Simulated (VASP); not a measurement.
Runs of VASP 6.6.1 on Fe. The structure is that of space group Im-3m (No. 229), or close to it. The cells are those of the table. 

| spin | cell | smearing | gap on the mesh (eV) | pressure (GPa) | moment (μB) |
| --- | --- | --- | --- | --- | --- |
| off | a = 2.580 Å, angles 109.5°, 1 atom | fermi-dirac 0.05 eV | none | (b) | - |
| off | a = 2.320 Å, angles 109.5°, 1 atom | fermi-dirac 0.05 eV | none | (c) | - |
| collinear, ferromagnetic start | a = 2.368 Å, angles 109.5°, 1 atom | fermi-dirac 0.05 eV | none | 28.2 | 2.31 |
| off | a = 2.240 Å, angles 109.5°, 1 atom | fermi-dirac 0.05 eV | none | 69.2 | - |
| off | a = 2.540 Å, angles 109.5°, 1 atom | fermi-dirac 0.05 eV | none | -38.9 | - |
| off | a = 2.413 Å, angles 109.5°, 1 atom | fermi-dirac 0.05 eV | none | -16.0 | - |
| collinear, ferromagnetic start | a = 2.320 Å, angles 109.5°, 1 atom | fermi-dirac 0.05 eV | none | 47.9 | 2.17 |
| off | a = 2.641 Å, angles 109.5°, 1 atom | fermi-dirac 0.05 eV | none | -45.5 | - |
| off | a = 2.499 Å, angles 109.5°, 1 atom | fermi-dirac 0.05 eV | none | (d) | - |
| off | a = 2.457 Å, angles 109.5°, 1 atom | methfessel-paxton 0.1 eV | none | (a) | - |
| off | a = 2.368 Å, angles 109.5°, 1 atom | fermi-dirac 0.05 eV | none | -1.4 | - |

Alike in all rows: task single point; level r2SCAN; potentials or basis VASP PAW PBE potentials, release 64 (Fe); k mesh 14 × 14 × 14; cutoff (eV) 660.

Fill in the values left out.

(a) -26.6; (b) -42.4; (c) 18.8; (d) -33.8.

Caveats: the PAW data sets were made with another functional, which shifts forces and pressure a little; the cell stands under tension (at least some runs); the cell stands under pressure (at least some runs).

A gap of «none» marks levels without a gap at the run's occupations.

Time and hardware: 11 timed runs behind this (r2SCAN single point) needed 26 s to 2.1 min of wall time each (median 47 s), on one MPI rank of Intel Xeon (Emerald Rapids) or Intel Xeon 8481C. Launch command: `mpirun -np 1 vasp_std > vasp.out`. The hosts were shared with other jobs, which can slow a run.
